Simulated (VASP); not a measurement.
# Lu3Si (Pm-3m) in VASP: single point with PBE

Aim: the single point of Lu3Si with PBE.

Everything below comes from runs of VASP 6.6.1. Logs are shortened: lines on timing, memory, paths and dates and some standing lists are left out, and cuts for length are marked.

**1. The cell of the first run**

The structure is cubic, space group Pm-3m (No. 221). The conventional cell has a = 4.541 Å, b = 4.541 Å, c = 4.541 Å, α = 90.00°, β = 90.00°, γ = 90.00°. Lu (site symmetry 4/mmm) has 8 Lu at 3.21 Å and 4 Si at 3.21 Å within 4.2 Å. Si (site symmetry m-3m) has 12 Lu at 3.21 Å within 4.2 Å.

**2. Single point, PBE**

INCAR reads:

```
PREC     = Accurate       # precision mode
ENCUT    = 600            # plane-wave cutoff, eV
EDIFF    = 1E-6           # SCF threshold, eV
ISMEAR   = -1             # smearing method
SIGMA    = 0.05           # smearing width, eV
LREAL    = False          # projectors in reciprocal space
LASPH    = True           # aspherical terms in the spheres
NELM     = 120            # most SCF steps
ALGO     = Normal         # electronic algorithm
ISIF     = 2              # what is computed and relaxed
LWAVE    = False          # write WAVECAR
LCHARG   = False          # write CHGCAR
GGA      = PE             # functional
NBANDS   = 48             # bands
GGA_COMPAT= False
```

KPOINTS reads:

```
Automatic mesh
0
Gamma
  5 5 5
```

POSCAR reads:

```
Lu3Si
1.0
    4.5414190000      0.0000000000      0.0000000000
    0.0000000000      4.5414190000      0.0000000000
    0.0000000000      0.0000000000      4.5414190000
Lu Si
3 1
Direct
    0.0000000000      0.5000000000      0.5000000000
    0.5000000000      0.0000000000      0.5000000000
    0.5000000000      0.5000000000      0.0000000000
    0.0000000000      0.0000000000      0.0000000000
```

Potentials or basis: VASP PAW PBE potentials, release 64 (Lu, Si).

Launch:

```bash
> cat potpaw_PBE.64/Lu/POTCAR potpaw_PBE.64/Si/POTCAR > POTCAR
> mpirun -np 1 vasp_std > vasp.out
```

OUTCAR:

```text
PREC = Accurate
   ENCUT = 600
   EDIFF = 1E-6
   ISMEAR = -1
   LREAL = False
   LASPH = True
   NELM = 120
   ISIF = 2
   GGA = PE

 ion  position               nearest neighbor table
   1  0.000  0.500  0.500-   2 3.21   3 3.21   4 3.21   3 3.21   4 3.21   2 3.21   4 3.21   4 3.21
                             2 3.21   3 3.21   3 3.21   2 3.21
   2  0.500  0.000  0.500-   1 3.21   3 3.21   4 3.21   3 3.21   4 3.21   1 3.21   3 3.21   3 3.21
                             1 3.21   4 3.21   4 3.21   1 3.21
   3  0.500  0.500  0.000-   1 3.21   2 3.21   4 3.21   1 3.21   2 3.21   2 3.21   4 3.21   2 3.21
                             1 3.21   4 3.21   1 3.21   4 3.21
   4  0.000  0.000  0.000-   1 3.21   2 3.21   3 3.21   1 3.21   2 3.21   1 3.21   3 3.21   1 3.21
                             2 3.21   3 3.21   2 3.21   3 3.21

  LATTYP: Found a simple cubic cell.
 ALAT       =     4.5414190000

  Lattice vectors:

 A1 = (   4.5414190000,   0.0000000000,   0.0000000000)
 A2 = (   0.0000000000,   4.5414190000,   0.0000000000)
 A3 = (   0.0000000000,   0.0000000000,   4.5414190000)

Analysis of symmetry for initial positions (statically):
=====================================================================
 Subroutine PRICEL returns:
 Original cell was already a primitive cell.

 Routine SETGRP: Setting up the symmetry group for a
 simple cubic supercell.

 Subroutine GETGRP returns: Found 48 space group operations
 (whereof 48 operations were pure point group operations)
 out of a pool of 48 trial point group operations.

The static configuration has the point symmetry O_h .

Analysis of symmetry for dynamics (positions and initial velocities):
=====================================================================
 Subroutine PRICEL returns:
 Original cell was already a primitive cell.

 Routine SETGRP: Setting up the symmetry group for a
 simple cubic supercell.

 Subroutine GETGRP returns: Found 48 space group operations
 (whereof 48 operations were pure point group operations)
 out of a pool of 48 trial point group operations.

The dynamic configuration has the point symmetry O_h .

 Subroutine INISYM returns: Found 48 space group operations
 (whereof 48 operations are pure point group operations),
 and found     1 'primitive' translations

----------------------------------------------------------------------------------------

                                     Primitive cell

  volume of cell :      93.6644

  direct lattice vectors                    reciprocal lattice vectors
     4.541419000  0.000000000  0.000000000     0.220195494  0.000000000  0.000000000
     0.000000000  4.541419000  0.000000000     0.000000000  0.220195494  0.000000000
     0.000000000  0.000000000  4.541419000     0.000000000  0.000000000  0.220195494

  length of vectors
     4.541419000  4.541419000  4.541419000     0.220195494  0.220195494  0.220195494

  position of ions in fractional coordinates (direct lattice)
     0.000000000  0.500000000  0.500000000
     0.500000000  0.000000000  0.500000000
     0.500000000  0.500000000  0.000000000
     0.000000000  0.000000000  0.000000000

  ion indices of the primitive-cell ions
   primitive index   ion index
                 1           1
                 2           2
                 3           3
                 4           4

----------------------------------------------------------------------------------------

 KPOINTS: Automatic mesh

Automatic generation of k-mesh.
 Grid dimensions read from file:
 generate k-points for:    5    5    5

 Generating k-lattice:

  Cartesian coordinates                     Fractional coordinates (reciprocal lattice)
     0.044039099  0.000000000  0.000000000     0.200000000  0.000000000  0.000000000
     0.000000000  0.044039099  0.000000000     0.000000000  0.200000000  0.000000000
     0.000000000  0.000000000  0.044039099     0.000000000  0.000000000  0.200000000

  Length of vectors
     0.044039099  0.044039099  0.044039099

  Shift w.r.t. Gamma in fractional coordinates (k-lattice)
     0.000000000  0.000000000  0.000000000

 Subroutine IBZKPT returns following result:
 ===========================================

 Found     10 irreducible k-points:

 Following reciprocal coordinates:
            Coordinates               Weight
  0.000000  0.000000  0.000000      1.000000
  0.200000  0.000000  0.000000      6.000000
  0.400000  0.000000  0.000000      6.000000
  0.200000  0.200000  0.000000     12.000000
  0.400000  0.200000  0.000000     24.000000
  0.400000  0.400000  0.000000     12.000000
  0.200000  0.200000  0.200000      8.000000
  0.400000  0.200000  0.200000     24.000000
  0.400000  0.400000  0.200000     24.000000
  0.400000  0.400000  0.400000      8.000000
   k-points           NKPTS =     10   k-points in BZ     NKDIM =     10   number of bands    NBANDS=     48
   number of dos      NEDOS =    301   number of ions     NIONS =      4
   total plane-waves  NPLWV =  46656
   dimension x,y,z NGX =    36 NGY =   36 NGZ =   36
   dimension x,y,z NGXF=    72 NGYF=   72 NGZF=   72
   ions per type =               3   1
   NGX,Y,Z   is equivalent  to a cutoff of  13.18, 13.18, 13.18 a.u.
   NGXF,Y,Z  is equivalent  to a cutoff of  26.36, 26.36, 26.36 a.u.
 SYSTEM =  unknown system
   PREC   = accura    normal or accurate (medium, high low for compatibility)
   ISTART =      0    job   : 0-new  1-cont  2-samecut
   ICHARG =      2    charge: 1-file 2-atom 10-const
   ISPIN  =      1    spin polarized calculation?
   LNONCOLLINEAR =      F non collinear calculations
   LSORBIT =      F    spin-orbit coupling
   LASPH  =      T    aspherical Exc in radial PAW
   ENCUT  =  600.0 eV  44.10 Ry    6.64 a.u.   9.07  9.07  9.07*2*pi/ulx,y,z
   NELM   =    120;   NELMIN=  2; NELMDL= -5     # of ELM steps
   EDIFF  = 0.1E-05   stopping-criterion for ELM
   LREAL  =      F    real-space projection
   EDIFFG = 0.1E-04   stopping-criterion for IOM
   NSW    =      0    number of steps for IOM
   IBRION =     -1    ionic relax: 0-MD 1-quasi-New 2-CG
   NFREE  =      0    steps in history (QN), initial steepest desc. (CG)
   ISIF   =      2    stress and relaxation
   ISYM   =      2    0-nonsym 1-usesym 2-fastsym
   POTIM  = 0.5000    time-step for ionic-motion
   TEBEG  =    0.0;   TEEND  =   0.0 temperature during run
   PSTRESS=    0.0 pullay stress
   NELECT =      79.0000    total number of electrons
   NUPDOWN=      -1.0000    fix difference up-down
   EMIN   =  10.00;   EMAX   =-10.00  energy-range for DOS
   EFERMI =   0.00;   METHOD = LEGACY
   ISMEAR =    -1;   SIGMA  =   0.05  broadening in eV -4-tet -1-fermi 0-gaus
   EFERMI_NEDOS =   21; number of points for ismear=-14 and -15
   IALGO  =     38    algorithm
   IMIX   =      4    mixing-type and parameters
     AMIX     =   0.40;   BMIX     =  1.00
     AMIX_MAG =   1.60;   BMIX_MAG =  1.00
  volume/ion in A,a.u.               =      23.42       158.02
  Fermi-wavevector in a.u.,A,eV,Ry     =   1.546770  2.922971 32.551886  2.392496
  Thomas-Fermi vector in A             =   2.651958
   LORBIT       =      0    0 simple, 1 ext, 2 COOP (PROOUT), +10 PAW based schemes
   GGA     = PE    functional components
   LHFCALC =     F    Hartree Fock is set to
   AEXX    =    0.0000 exact exchange contribution
   IVDW    =     0    specifies the selected vdW correction
   LEPSILON=     F    determine dielectric tensor
   LRPA    =     F    only Hartree local field effects (RPA)
 non-spin polarized calculation
  energy-cutoff  :      600.00
  volume of cell :       93.66
 maximum number of plane-waves:      3143
   NGX = 19   NGY = 19   NGZ = 19

 number of electron      79.0000036 magnetization

 Free energy of the ion-electron system (eV)
  ---------------------------------------------------
  ext. energy  EPLUGINS =         0.00000000
  ---------------------------------------------------
  free energy    TOTEN  =       -19.89333799 eV

  energy without entropy =      -19.85663633  energy(sigma->0) =      -19.87498716

 E-fermi :   3.7776     XC(G=0): -11.1620

 val. band max:        3.7241315586   @ k =   0.4000   0.4000   0.0000
 cond. band min:       3.8627427310   @ k =   0.4000   0.2000   0.2000
 fundamental gap:      0.1386111724
 Fermi energy:         3.7776354327

 k-point     1 :       0.0000    0.0000    0.0000
  band No.  band energies     occupation
      1     -52.4047      2.00000
      2     -52.3266      2.00000
      3     -52.3266      2.00000
      4     -23.4026      2.00000
      5     -23.4026      2.00000
      6     -23.4026      2.00000
[... 40 lines left out ...]
     47       7.3337      0.00000
     48       9.7775      0.00000

 k-point     2 :       0.2000    0.0000    0.0000
  band No.  band energies     occupation
      1     -52.3982      2.00000
      2     -52.3332      2.00000
      3     -52.3266      2.00000
      4     -23.3679      2.00000
      5     -23.3679      2.00000
      6     -23.3490      2.00000
[... 40 lines left out ...]
     47       7.7138      0.00000
     48       8.5728      0.00000

 k-point     3 :       0.4000    0.0000    0.0000
  band No.  band energies     occupation
      1     -52.3829      2.00000
      2     -52.3484      2.00000
      3     -52.3265      2.00000
      4     -23.2957      2.00000
      5     -23.2957      2.00000
      6     -23.2027      2.00000
[... 40 lines left out ...]
     47       7.2764      0.00000
     48       7.2767      0.00000

 k-point     4 :       0.2000    0.2000    0.0000
  band No.  band energies     occupation
      1     -52.3921      2.00000
      2     -52.3356      2.00000
      3     -52.3301      2.00000
      4     -23.3909      2.00000
      5     -23.3320      2.00000
      6     -23.2578      2.00000
[... 244 lines left out ...]
     47       7.5091      0.00000
     48       7.7031      0.00000

 k-point     9 :       0.4000    0.4000    0.2000
  band No.  band energies     occupation
      1     -52.3630      2.00000
      2     -52.3499      2.00000
      3     -52.3444      2.00000
      4     -23.4740      2.00000
      5     -23.3171      2.00000
      6     -23.2183      2.00000
[... 40 lines left out ...]
     47       7.2894      0.00000
     48       7.7952      0.00000

 k-point    10 :       0.4000    0.4000    0.4000
  band No.  band energies     occupation
      1     -52.3573      2.00000
      2     -52.3498      2.00000
      3     -52.3498      2.00000
      4     -23.5833      2.00000
      5     -23.3197      2.00000
      6     -23.3142      2.00000
[... 40 lines left out ...]
     47       7.0786      0.00000
     48       7.6254      0.00000

------------------------ aborting loop because EDIFF is reached ----------------------------------------

  FORCE on cell =-STRESS in cart. coord.  units (eV):
  Direction    XX          YY          ZZ          XY          YZ          ZX
  --------------------------------------------------------------------------------------
  -------------------------------------------------------------------------------------
  Total       -0.2211686     -0.2211686     -0.2211686      0.0000000      0.0000000     -0.0000000
  in kB       -3.7831999     -3.7831999     -3.7831999      0.0000000      0.0000000     -0.0000000
  external PRESSURE =      -3.7831999 kB  Pullay stress =       0.0000000 kB

 VOLUME and BASIS-vectors are now :
 -----------------------------------------------------------------------------
  energy-cutoff  :      600.00
  volume of cell :       93.66
      direct lattice vectors                 reciprocal lattice vectors
     4.541419000  0.000000000  0.000000000     0.220195494  0.000000000  0.000000000
     0.000000000  4.541419000  0.000000000     0.000000000  0.220195494  0.000000000
     0.000000000  0.000000000  4.541419000     0.000000000  0.000000000  0.220195494

 POSITION                                       TOTAL-FORCE (eV/Angst)
 -----------------------------------------------------------------------------------
      0.00000      2.27071      2.27071         0.000000      0.000000      0.000000
      2.27071      0.00000      2.27071         0.000000      0.000000      0.000000
      2.27071      2.27071      0.00000         0.000000      0.000000      0.000000
      0.00000      0.00000      0.00000         0.000000      0.000000      0.000000
 -----------------------------------------------------------------------------------
    total drift:                                0.000000      0.000000      0.000000

  FREE ENERGIE OF THE ION-ELECTRON SYSTEM (eV)
  ---------------------------------------------------
  free  energy   TOTEN  =       -19.8933379910 eV

  energy  without entropy=      -19.8566363299  energy(sigma->0) =      -19.87498716
```

Wall time 50 s (1 thread of Intel Xeon (Emerald Rapids), shared host); peak memory 0.23 GiB.

Results:

```
Free energy            : -19.8933 eV
Pressure               : -0.4 GPa
Band gap on the k mesh : zero (an odd number of electrons rules out a gap without spin polarisation)
```

Caveat: spin-orbit coupling is left out, which moves the levels of the heavy elements.

The gap in the log of VASP goes by the Fermi energy; the results here count the filled bands.